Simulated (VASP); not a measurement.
# P (I-4m2) in VASP: further runs

Runs on P. Level: PBE. Tasks: relaxation of cell and atoms, single point.

Everything below comes from runs of VASP 6.6.1. Logs are shortened: lines on timing, memory, paths and dates and some standing lists are left out, and cuts for length are marked.

## (1) The cell of the first run

The structure is tetragonal, space group I-4m2 (No. 119). Conventional cell: a = 3.456 Å, b = 3.456 Å, c = 8.553 Å, α = 90.00°, β = 90.00°, γ = 90.00°. Within 2.7 Å of P (site symmetry 2mm) lie 3 P at 2.05 Å. P (site symmetry -4m2) has 4 P at 2.05 Å within 2.7 Å.

The cell was generated, and may not be a known phase.

## (2) Relaxation of cell and atoms, PBE

Contents of INCAR:

```
PREC     = Accurate       # precision mode
ENCUT    = 600            # plane-wave cutoff, eV
EDIFF    = 1E-6           # SCF threshold, eV
ISMEAR   = 0              # smearing method
SIGMA    = 0.1            # smearing width, eV
LREAL    = False          # projectors in reciprocal space
LASPH    = True           # aspherical terms in the spheres
NELM     = 100            # most SCF steps
ALGO     = Normal         # electronic algorithm
ISIF     = 3              # what is computed and relaxed
LWAVE    = False          # write WAVECAR
LCHARG   = False          # write CHGCAR
GGA      = PE             # functional
IBRION   = 2              # ionic algorithm
NSW      = 90             # ionic steps
EDIFFG   = -0.04          # ionic threshold
```

Contents of KPOINTS:

```
Automatic mesh
0
Gamma
  8 8 8
```

Contents of POSCAR:

```
P
1.0
   -1.7280705800      1.7280705800      4.2764094100
    1.7280705800     -1.7280705800      4.2764094100
    1.7280705800      1.7280705800     -4.2764094100
P
3
Direct
    0.3798992300      0.3798992300      0.0000000000
    0.7500000000      0.2500000000      0.5000000000
    0.6201007700      0.6201007700      0.0000000000
```

Potentials or basis: VASP PAW PBE potentials, release 64 (P).

The run is started by

```console
> cat potpaw_PBE.64/P/POTCAR > POTCAR
> mpirun -np 1 vasp_std > vasp.out
```

OUTCAR:

```text
PREC = Accurate
   ENCUT = 600
   EDIFF = 1E-6
   ISMEAR = 0
   LREAL = False
   LASPH = True
   NELM = 100
   ISIF = 3
   GGA = PE
   IBRION = 2
   NSW = 90
   EDIFFG = -0.04

 ion  position               nearest neighbor table
   1  0.380  0.380  0.000-   2 2.05   2 2.05   3 2.05
   2  0.750  0.250  0.500-   1 2.05   3 2.05   1 2.05   3 2.05
   3  0.620  0.620  0.000-   2 2.05   2 2.05   1 2.05

  LATTYP: Found a body centered tetragonal cell.
 ALAT       =     3.4561411600
 C/A-ratio  =     2.4746728863

  Lattice vectors:

 A1 = (  -1.7280705800,   1.7280705800,   4.2764094100)
 A2 = (   1.7280705800,  -1.7280705800,   4.2764094100)
 A3 = (   1.7280705800,   1.7280705800,  -4.2764094100)

Analysis of symmetry for initial positions (statically):
=====================================================================
 Subroutine PRICEL returns:
 Original cell was already a primitive cell.

 Routine SETGRP: Setting up the symmetry group for a
 body centered tetragonal supercell.

 Subroutine GETGRP returns: Found  8 space group operations
 (whereof  8 operations were pure point group operations)
 out of a pool of 16 trial point group operations.

The static configuration has the point symmetry D_2d.

Analysis of symmetry for dynamics (positions and initial velocities):
=====================================================================
 Subroutine PRICEL returns:
 Original cell was already a primitive cell.

 Routine SETGRP: Setting up the symmetry group for a
 body centered tetragonal supercell.

 Subroutine GETGRP returns: Found  8 space group operations
 (whereof  8 operations were pure point group operations)
 out of a pool of 16 trial point group operations.

The dynamic configuration has the point symmetry D_2d.

 Subroutine INISYM returns: Found  8 space group operations
 (whereof  8 operations are pure point group operations),
 and found     1 'primitive' translations

----------------------------------------------------------------------------------------

                                     Primitive cell

  volume of cell :      51.0813

  direct lattice vectors                    reciprocal lattice vectors
    -1.728070580  1.728070580  4.276409410     0.000000000  0.289340034  0.116920517
     1.728070580 -1.728070580  4.276409410     0.289340034  0.000000000  0.116920517
     1.728070580  1.728070580 -4.276409410     0.289340034  0.289340034  0.000000000

  length of vectors
     4.925457674  4.925457674  4.925457674     0.312070605  0.312070605  0.409188600

  position of ions in fractional coordinates (direct lattice)
     0.379899230  0.379899230  0.000000000
     0.750000000  0.250000000  0.500000000
     0.620100770  0.620100770  0.000000000

  ion indices of the primitive-cell ions
   primitive index   ion index
                 1           1
                 2           2
                 3           3

----------------------------------------------------------------------------------------

 KPOINTS: Automatic mesh

Automatic generation of k-mesh.
 Grid dimensions read from file:
 generate k-points for:    8    8    8

 Generating k-lattice:

  Cartesian coordinates                     Fractional coordinates (reciprocal lattice)
     0.000000000  0.036167504  0.014615065     0.125000000  0.000000000  0.000000000
     0.036167504  0.000000000  0.014615065     0.000000000  0.125000000  0.000000000
     0.036167504  0.036167504  0.000000000     0.000000000  0.000000000  0.125000000

  Length of vectors
     0.039008826  0.039008826  0.051148575

  Shift w.r.t. Gamma in fractional coordinates (k-lattice)
     0.000000000  0.000000000  0.000000000

 Subroutine IBZKPT returns following result:
 ===========================================

 Found     59 irreducible k-points:

 Following reciprocal coordinates:
            Coordinates               Weight
  0.000000  0.000000  0.000000      1.000000
  0.125000  0.000000 -0.000000      8.000000
  0.250000  0.000000 -0.000000      8.000000
  0.375000  0.000000 -0.000000      8.000000
  0.500000  0.000000 -0.000000      4.000000
  0.125000  0.125000 -0.000000      8.000000
[... 16 lines left out ...]
  0.250000  0.125000  0.125000     16.000000
  0.375000  0.125000  0.125000      8.000000
 [... further k-points ...]
   k-points           NKPTS =     59   k-points in BZ     NKDIM =     59   number of bands    NBANDS=     11
   number of dos      NEDOS =    301   number of ions     NIONS =      3
   total plane-waves  NPLWV =  64000
   dimension x,y,z NGX =    40 NGY =   40 NGZ =   40
   dimension x,y,z NGXF=    80 NGYF=   80 NGZF=   80
   ions per type =               3
   NGX,Y,Z   is equivalent  to a cutoff of  13.50, 13.50, 13.50 a.u.
   NGXF,Y,Z  is equivalent  to a cutoff of  27.00, 27.00, 27.00 a.u.
 SYSTEM =  unknown system
   PREC   = accura    normal or accurate (medium, high low for compatibility)
   ISTART =      0    job   : 0-new  1-cont  2-samecut
   ICHARG =      2    charge: 1-file 2-atom 10-const
   ISPIN  =      1    spin polarized calculation?
   LNONCOLLINEAR =      F non collinear calculations
   LSORBIT =      F    spin-orbit coupling
   LASPH  =      T    aspherical Exc in radial PAW
   ENCUT  =  600.0 eV  44.10 Ry    6.64 a.u.   9.84  9.84  9.84*2*pi/ulx,y,z
   NELM   =    100;   NELMIN=  2; NELMDL= -5     # of ELM steps
   EDIFF  = 0.1E-05   stopping-criterion for ELM
   LREAL  =      F    real-space projection
   EDIFFG = -.4E-01   stopping-criterion for IOM
   NSW    =     90    number of steps for IOM
   IBRION =      2    ionic relax: 0-MD 1-quasi-New 2-CG
   NFREE  =      1    steps in history (QN), initial steepest desc. (CG)
   ISIF   =      3    stress and relaxation
   ISYM   =      2    0-nonsym 1-usesym 2-fastsym
   POTIM  = 0.5000    time-step for ionic-motion
   TEBEG  =    0.0;   TEEND  =   0.0 temperature during run
   PSTRESS=    0.0 pullay stress
   NELECT =      15.0000    total number of electrons
   NUPDOWN=      -1.0000    fix difference up-down
   EMIN   =  10.00;   EMAX   =-10.00  energy-range for DOS
   EFERMI =   0.00;   METHOD = LEGACY
   ISMEAR =     0;   SIGMA  =   0.10  broadening in eV -4-tet -1-fermi 0-gaus
   EFERMI_NEDOS =   21; number of points for ismear=-14 and -15
   IALGO  =     38    algorithm
   IMIX   =      4    mixing-type and parameters
     AMIX     =   0.40;   BMIX     =  1.00
     AMIX_MAG =   1.60;   BMIX_MAG =  1.00
  volume/ion in A,a.u.               =      17.03       114.90
  Fermi-wavevector in a.u.,A,eV,Ry     =   1.088139  2.056285 16.109940  1.184047
  Thomas-Fermi vector in A             =   2.224314
   LORBIT       =      0    0 simple, 1 ext, 2 COOP (PROOUT), +10 PAW based schemes
   GGA     = PE    functional components
   LHFCALC =     F    Hartree Fock is set to
   AEXX    =    0.0000 exact exchange contribution
   IVDW    =     0    specifies the selected vdW correction
   LEPSILON=     F    determine dielectric tensor
   LRPA    =     F    only Hartree local field effects (RPA)
 conjugate gradient relaxation of ions
 non-spin polarized calculation
 Gauss-broadening in eV      SIGMA  =   0.10
  energy-cutoff  :      600.00
  volume of cell :       51.08
 maximum number of plane-waves:      1734
   NGX = 19   NGY = 19   NGZ = 19

--------------------------------------- Ionic step        1  -------------------------------------------

 number of electron      15.0000000 magnetization

 Free energy of the ion-electron system (eV)
  ---------------------------------------------------
  ext. energy  EPLUGINS =         0.00000000
  ---------------------------------------------------
  free energy    TOTEN  =       -13.47634648 eV

  energy without entropy =      -13.47225173  energy(sigma->0) =      -13.47429910

------------------------ aborting loop because EDIFF is reached ----------------------------------------

  FORCE on cell =-STRESS in cart. coord.  units (eV):
  Direction    XX          YY          ZZ          XY          YZ          ZX
  --------------------------------------------------------------------------------------
  -------------------------------------------------------------------------------------
  Total        8.1359774      8.1359774      6.2881038      0.0000000      0.0000000      0.0000000
  in kB      255.1867342    255.1867342    197.2277686      0.0000000      0.0000000      0.0000000
  external PRESSURE =     235.8670790 kB  Pullay stress =       0.0000000 kB
[... 772 lines left out ...]
 k-point    24 :       0.3750    0.1250    0.1250
  band No.  band energies     occupation
      1      -8.0653      2.00000
      2      -5.6070      2.00000
      3      -3.6673      2.00000
      4      -0.3154      2.00000
      5       0.2549      2.00000
      6       1.9486      2.00000
      7       2.9512      2.00000
      8       4.6452      2.00000
      9       6.5724      0.00000
     10       8.0076      0.00000
     11       8.7211      0.00000

 [... further k-points ...]

[... ionic steps 4 to 42 ...]

--------------------------------------- Ionic step       43  -------------------------------------------

 number of electron      15.0000000 magnetization

------------------------ aborting loop because EDIFF is reached ----------------------------------------

  FORCE on cell =-STRESS in cart. coord.  units (eV):
  Direction    XX          YY          ZZ          XY          YZ          ZX
  --------------------------------------------------------------------------------------
  -------------------------------------------------------------------------------------
  Total       -0.1974423     -0.1974423     -0.1605523      0.0000000      0.0000000      0.0000000
  in kB       -4.5408117     -4.5408117     -3.6924092      0.0000000      0.0000000      0.0000000
  external PRESSURE =      -4.2580109 kB  Pullay stress =       0.0000000 kB
[... 59 lines left out ...]
  energy  without entropy=      -15.3468787609  energy(sigma->0) =      -15.35033760

--------------------------------------- Ionic step       45  -------------------------------------------

 number of electron      15.0000001 magnetization

 Free energy of the ion-electron system (eV)
  ---------------------------------------------------
  ext. energy  EPLUGINS =         0.00000000
  ---------------------------------------------------
  free energy    TOTEN  =       -15.35390324 eV

  energy without entropy =      -15.34698930  energy(sigma->0) =      -15.35044627

 E-fermi :   4.6414     XC(G=0):  -8.7269

 val. band max:        4.6291049913   @ k =  -0.3750   0.5000   0.2500
 cond. band min:       4.6418199127   @ k =   0.2500   0.1250  -0.0000
 fundamental gap:      0.0127149214
 Fermi energy:         4.6414351562

 k-point     1 :       0.0000    0.0000    0.0000
  band No.  band energies     occupation
      1     -11.3066      2.00000
      2      -7.5690      2.00000
      3      -2.6267      2.00000
      4       1.1569      2.00000
      5       1.1569      2.00000
      6       2.1711      2.00000
      7       5.1326      0.00000
      8       5.1326      0.00000
      9       5.6312      0.00000
     10       5.8215      0.00000
     11       8.1676      0.00000
[... 352 lines left out ...]
  FREE ENERGIE OF THE ION-ELECTRON SYSTEM (eV)
  ---------------------------------------------------
  free  energy   TOTEN  =       -15.3539032423 eV

  energy  without entropy=      -15.3469892988  energy(sigma->0) =      -15.35044627

 reached required accuracy - stopping structural energy minimisation
```

Run time: 10 min. Hardware: 1 thread of Intel Xeon 6975P-C (Granite Rapids), shared host; peak memory 0.26 GiB.

What came out:

```
Free energy                           : -15.3539 eV
Relaxed volume                        : 23.08 Å³/atom
Relaxed cell                          : a = 7.124 Å, b = 7.124 Å, c = 7.124 Å, α = 154.03°, β = 154.03°, γ = 37.06°
Space group after relaxing (to 0.1 Å) : I-4m2 (No. 119)
Energy gained by relaxing             : 625.9 meV/atom
Ionic steps                           : 45
Pressure after relaxing               : 0.1 GPa
Largest force after relaxing          : 0.039 eV/Å
Band gap on the k mesh                : zero (an odd number of electrons rules out a gap without spin polarisation)
```

Forces in eV/Å, atoms in the order of the input:
```
P    0.000  0.000 -0.039
P    0.000  0.000  0.000
P    0.000  0.000  0.039
```

The path:
```tsv
step	energy change (eV)	largest force (eV/Å)	pressure (GPa)	volume (Å³)
1	0.0000	1.2422	23.59	51.08
3	-0.9676	0.0850	0.27	66.74
5	-0.9686	0.0073	0.01	67.20
7	-0.9690	0.0346	0.07	67.16
9	-0.9738	0.0805	0.09	67.13
11	-1.0054	0.3800	-0.26	66.84
13	-1.0793	1.1266	-1.95	66.06
15	-1.0793	1.0980	-1.90	66.10
17	-1.0796	1.1120	-1.94	66.09
19	-1.0800	1.1690	-2.16	66.05
21	-1.0804	1.1521	-2.11	66.06
23	-1.0834	1.1409	-2.11	66.01
25	-1.0956	1.0993	-2.16	65.83
27	-1.1412	0.9718	-2.33	65.11
29	-1.2780	0.8903	-2.23	62.12
31	-0.8222	0.0389	15.32	49.29
33	-1.4217	1.0680	2.50	56.15
35	-1.7285	0.1308	4.64	59.49
37	-1.7390	0.6975	6.68	60.50
39	-1.8632	0.2866	1.19	67.43
41	-1.8699	0.1490	-0.23	70.06
43	-1.8767	0.1135	-0.43	69.67
45	-1.8776	0.0386	0.07	69.24
```

Final structure:
```cif
data_structure
_symmetry_space_group_name_H-M 'P 1'
_symmetry_Int_Tables_number 1
_cell_length_a 7.1239
_cell_length_b 7.1239
_cell_length_c 7.1239
_cell_angle_alpha 154.028
_cell_angle_beta 154.028
_cell_angle_gamma 37.059
_cell_volume 69.24
loop_
_atom_site_label
_atom_site_type_symbol
_atom_site_fract_x
_atom_site_fract_y
_atom_site_fract_z
_atom_site_occupancy
P1 P 0.36016 0.36016 0.00000 1
P2 P 0.75000 0.25000 0.50000 1
P3 P 0.63984 0.63984 0.00000 1
```

Levels at points of the mesh, in eV from the Fermi level:
```tsv
k point	band 4	band 5	band 6	band 7	band 8	band 9	band 10	band 11
(0.00, 0.00, 0.00)	-3.48	-3.48	-2.47	0.49	0.49	0.99	1.18	3.53
(0.50, 0.00, 0.00)	-5.86	-3.99	-2.68	-2.64	1.30	1.56	2.59	3.15
(0.50, 0.50, 0.00)	-6.80	-4.02	-3.79	-3.59	-2.23	0.42	1.29	1.89
(0.50, 0.50, 0.50)	-3.77	-3.49	-3.49	0.56	0.56	0.98	1.61	4.80
```

Caveat: the volume moved by over 15 % at a fixed basis, so the end points are rough; an odd number of electrons without spin polarisation forces a metal; a magnetic or distorted state may lie lower.

## (3) Single point, PBE

This run uses another cell than the first one, of 22.39 Å³/atom.

Contents of INCAR:

```
SYSTEM = P
ALGO     = Normal         ! electronic algorithm
EDIFF    = 1E-6           ! SCF threshold, eV
ENCUT    = 520            ! plane-wave cutoff, eV
GGA      = PE             ! functional
ISIF     = 2              ! what is computed and relaxed
ISMEAR   = 0              ! smearing method
LASPH    = .True.         ! aspherical terms in the spheres
LCHARG   = .False.        ! write CHGCAR
LREAL    = .False.        ! projectors in reciprocal space
LWAVE    = .False.        ! write WAVECAR
NBANDS   = 14             ! bands
NELM     = 100            ! most SCF steps
PREC     = Accurate       ! precision mode
SIGMA    = 0.1            ! smearing width, eV
```

Contents of KPOINTS:

```
k-points
0
Gamma
  16 16 16
  0 0 0
```

Contents of POSCAR:

```
P
1.0
   -1.9898685234      1.9898685234      4.2414656414
    1.9898685234     -1.9898685234      4.2414656414
    1.9898685234      1.9898685234     -4.2414656414
P
3
Direct
    0.3776748186      0.3776748186      0.0000000000
    0.7500000000      0.2500000000      0.5000000000
    0.6223251814      0.6223251814      0.0000000000
```

Potentials or basis: VASP PAW PBE potentials, release 64 (P).

The run is started by

```console
> cat potpaw_PBE.64/P/POTCAR > POTCAR
> mpirun -np 1 vasp_std > vasp.out
```

It took 3.1 min on 1 thread of Intel Xeon 6975P-C (Granite Rapids), shared host; peak memory 0.39 GiB.

The run converged. Its results:

```yaml
Free_energy: -14.5299 eV
Pressure: -0.3 GPa
Largest_force: 0.035 eV/Å
Band_gap_on_the_k_mesh: zero (an odd number of electrons rules out a gap without spin polarisation)
```

Forces in eV/Å, atoms in the order of the input:
```
P    0.000  0.000  0.035
P    0.000  0.000  0.000
P    0.000  0.000 -0.035
```

Stress tensor (GPa, compression positive):
```
-0.20  0.00  0.00
 0.00 -0.20  0.00
 0.00  0.00 -0.40
```

Levels at points of the mesh, in eV from the Fermi level:
```
           k point  band 3  band 4  band 5  band 6  band 7  band 8  band 9  band 10  band 11  band 12
(0.00, 0.00, 0.00)   -8.49   -4.90   -4.90   -1.34   -1.34   -0.97   -0.94     3.82     4.49     6.19
(0.50, 0.00, 0.00)   -8.12   -5.16   -4.82   -1.56   -1.07   -0.56    1.96     3.40     4.34     6.41
(0.50, 0.50, 0.00)   -9.56   -5.60   -5.27   -3.15   -0.27    0.64    2.52     2.70     5.89     6.72
(0.50, 0.50, 0.50)   -5.37   -5.37   -3.16   -3.04   -1.27    0.89    0.89     3.22     3.22     3.26
```

Caveat: an odd number of electrons without spin polarisation forces a metal; a magnetic or distorted state may lie lower.
